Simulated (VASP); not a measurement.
A run of VASP 6.6.1:

File INCAR:

```
ALGO     = Normal         # electronic algorithm
EDIFF    = 1E-6           # SCF threshold, eV
EDIFFG   = -0.04          # ionic threshold
ENCUT    = 600            # plane-wave cutoff, eV
GGA      = PE             # functional
IBRION   = 2              # ionic algorithm
ISIF     = 3              # what is computed and relaxed
ISMEAR   = 0              # smearing method
LASPH    = T              # aspherical terms in the spheres
LCHARG   = F              # write CHGCAR
LREAL    = F              # projectors in reciprocal space
LWAVE    = F              # write WAVECAR
NELM     = 80             # most SCF steps
NSW      = 90             # ionic steps
PREC     = Accurate       # precision mode
SIGMA    = 0.1            # smearing width, eV
```

The input KPOINTS:

```
k-points
0
Gamma
  6 6 6
```

POSCAR

```
B3F2
1.0
    4.1045302032      0.0000000000      0.0000000000
   -2.0522651016      3.5546274266      0.0000000000
    0.0000000000      0.0000000000      3.2059357681
B F
3 2
Direct
    0.6666666667      0.3333333333      0.2596696783
    0.6666666667      0.3333333333      0.7403303217
    0.0000000000      0.0000000000      0.5000000000
    0.0000000000      0.0000000000      0.0000000000
    0.3333333333      0.6666666667      0.5000000000
```

Potentials or basis: VASP PAW PBE potentials, release 64 (B, F).

Run with:

```console
$ cat potpaw_PBE.64/B/POTCAR potpaw_PBE.64/F/POTCAR > POTCAR
$ mpirun -np 1 vasp_std > vasp.out
```

Hardware: 1 thread of Intel Xeon 8481C (shared host).

How long does it take, and how much memory?

Run time: 10 s on 1 thread of Intel Xeon 8481C, on a shared host, peak memory 0.18 GiB. Counts: scf iterations 15, k points 28, ion steps 1.
